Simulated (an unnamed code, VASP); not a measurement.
**Two plane-wave programs on SiI**

File INCAR:

```
ALGO = Normal
EDIFF = 1E-7
EDIFFG = -0.01
ENCUT = 500
GGA = CA
GGA_COMPAT = False
IBRION = 2
ISIF = 3
ISMEAR = 1
LASPH = True
LCHARG = False
LREAL = False
LWAVE = False
NELM = 120
NELMIN = 4
NSW = 60
PREC = Accurate
SIGMA = 0.15
```

KPOINTS

```
k-points
0
Gamma
  5 5 5
```

POSCAR

```
SiI
1.0
    0.0000000000      3.0346160000      3.0346160000
    3.0346160000      0.0000000000      3.0346160000
    3.0346160000      3.0346160000      0.0000000000
Si I
1 1
Direct
    0.0000000000      0.0000000000      0.0000000000
    0.2500000000      0.2500000000      0.2500000000
```

Input for the unnamed code:

```yaml
crystal:
  lattice:
    - [0.0, 3.034616, 3.034616]
    - [3.034616, 0.0, 3.034616]
    - [3.034616, 3.034616, 0.0]
  atoms:
    - { symbol: Si, position: [0.0, 0.0, 0.0] }
    - { symbol: I, position: [0.25, 0.25, 0.25] }
  symmetry: { tolerance: 0.0003 }
kpoints:
  mp_grid: { grid: [5, 5, 5], shift: [0, 0, 0] }
magnetization:
  spin_polarized: false
scf:
  occupations: { method: cold, width: 0.15 }
  convergence: { dr2_threshold: 1.0e-09 }
hamiltonian:
  pseudopotentials: { kind: paw }
  xc: lda
basis:
  ecutwfc: 420
output:
  forces: true
  stress: true
  eigenvalues: true
  write_density: true
  write_potential: true
  elf: true
  volumetric_format: npy
relax:
  max_steps: 40
  cell: {}
```

Alike in both runs: task relaxation of cell and atoms; functional LDA; k mesh 5 × 5 × 5; no spin polarisation.

```csv
,VASP,unnamed code
version,VASP 6.6.1,unnamed code
potentials or method,"VASP PAW LDA potentials, release 64 (Si, I), cutoff 500 eV",PAW plane waves
occupations,"methfessel-paxton of order 1, width 0.15 eV","cold, width 0.15 eV"
valence electrons in the cell,11,21
```

```tsv
	VASP	unnamed code	unnamed code less VASP
gap on the k mesh at the Fermi level, each at its own relaxed structure (eV)	none	none	-
relaxed volume (Å³/atom)	37.88	37.74	-0.138
relaxed cell length with the largest relative difference (Å)	4.749	4.744	-0.0058
```

LDA's correlation is that of Perdew and Zunger in VASP and of Perdew and Wang (1992) in the unnamed code. A gap of «none» marks a metal or a gap that the smearing closes. VASP's potentials hold 11 valence electrons a cell and the unnamed code's 21, so a difference there can come from the potentials and not from the codes. The unnamed code's warnings: stress scf threshold loose.

Spin-orbit coupling is off throughout. Noted on VASP's run: the volume moved by over 15 %.
